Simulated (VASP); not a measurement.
Write the native input for VASP 6.6.1 that does the following.

```
Task                   : relaxation of cell and atoms
Functional             : r2SCAN
Potentials or basis    : VASP PAW PBE potentials, release 64 (Ti_sv, O)
Cutoff                 : 600 eV
k mesh                 : 6 × 6 × 10
Occupations            : gaussian, width 0.02 eV
Spin                   : no spin polarisation
Dipole correction      : no
Further INCAR settings : ALGO = Normal; EDIFF = 1e-06; IBRION = 2; EDIFFG = -0.005; NSW = 100; ISIF = 3
```

TiO2:

```
CELL_PARAMETERS angstrom
4.59220 0.00000 0.00000
0.00000 4.59220 0.00000
0.00000 0.00000 2.95740
ATOMIC_POSITIONS crystal
Ti 0.00000 0.00000 0.00000
Ti 0.50000 0.50000 0.50000
O 0.30496 0.30496 0.00000
O 0.19504 0.80496 0.50000
O 0.69504 0.69504 0.00000
O 0.80496 0.19504 0.50000
```

One way to write it, as run:

POSCAR

```
TiO2
1.0
    4.5922000000      0.0000000000      0.0000000000
    0.0000000000      4.5922000000      0.0000000000
    0.0000000000      0.0000000000      2.9574000000
Ti O
2 4
Direct
    0.0000000000      0.0000000000      0.0000000000
    0.5000000000      0.5000000000      0.5000000000
    0.3049600000      0.3049600000      0.0000000000
    0.1950400000      0.8049600000      0.5000000000
    0.6950400000      0.6950400000      0.0000000000
    0.8049600000      0.1950400000      0.5000000000
```

INCAR.step1

```
ALGO = Normal
EDIFF = 1E-4
ENCUT = 600
GGA = PE
ISMEAR = 0
LASPH = T
LCHARG = F
LREAL = F
LWAVE = T
NELM = 60
PREC = Accurate
SIGMA = 0.02
```

INCAR.step2

```
ALGO = Normal
EDIFF = 1E-6
EDIFFG = -0.005
ENCUT = 600
IBRION = 2
ISIF = 3
ISMEAR = 0
ISTART = 1
LASPH = T
LCHARG = F
LMIXTAU = T
LREAL = F
LWAVE = F
METAGGA = R2SCAN
NELM = 60
NSW = 100
PREC = Accurate
SIGMA = 0.02
```

KPOINTS

```
k-points
0
Gamma
  6 6 10
```

Potentials or basis: VASP PAW PBE potentials, release 64 (Ti_sv, O).

Command:

```bash
$ cat potpaw_PBE.64/Ti_sv/POTCAR potpaw_PBE.64/O/POTCAR > POTCAR
$ cp INCAR.step1 INCAR
$ mpirun -np 1 vasp_std > vasp.out
$ cp INCAR.step2 INCAR
$ mpirun -np 1 vasp_std > vasp.out
```

It gave:

```yaml
Relaxed_volume: 10.44 Å³/atom
Relaxed_cell: a = 4.600 Å, b = 4.600 Å, c = 2.961 Å, α = 90.00°, β = 90.00°, γ = 90.00°
Space_group_after_relaxing_to_0.1_Å: P4_2/mnm (No. 136)
Energy_gained_by_relaxing: 0.2 meV/atom
Ionic_steps: 5
Pressure_after_relaxing: 0.0 GPa
Band_gap_on_the_k_mesh: 2.21 eV
```

Caveat: the PAW data sets were made with another functional, which shifts forces and pressure a little.

Run time: 9.2 min on 1 thread of Intel(R) Xeon(R) 6975P-C (Granite Rapids), with other jobs on the host, peak memory 0.27 GiB.
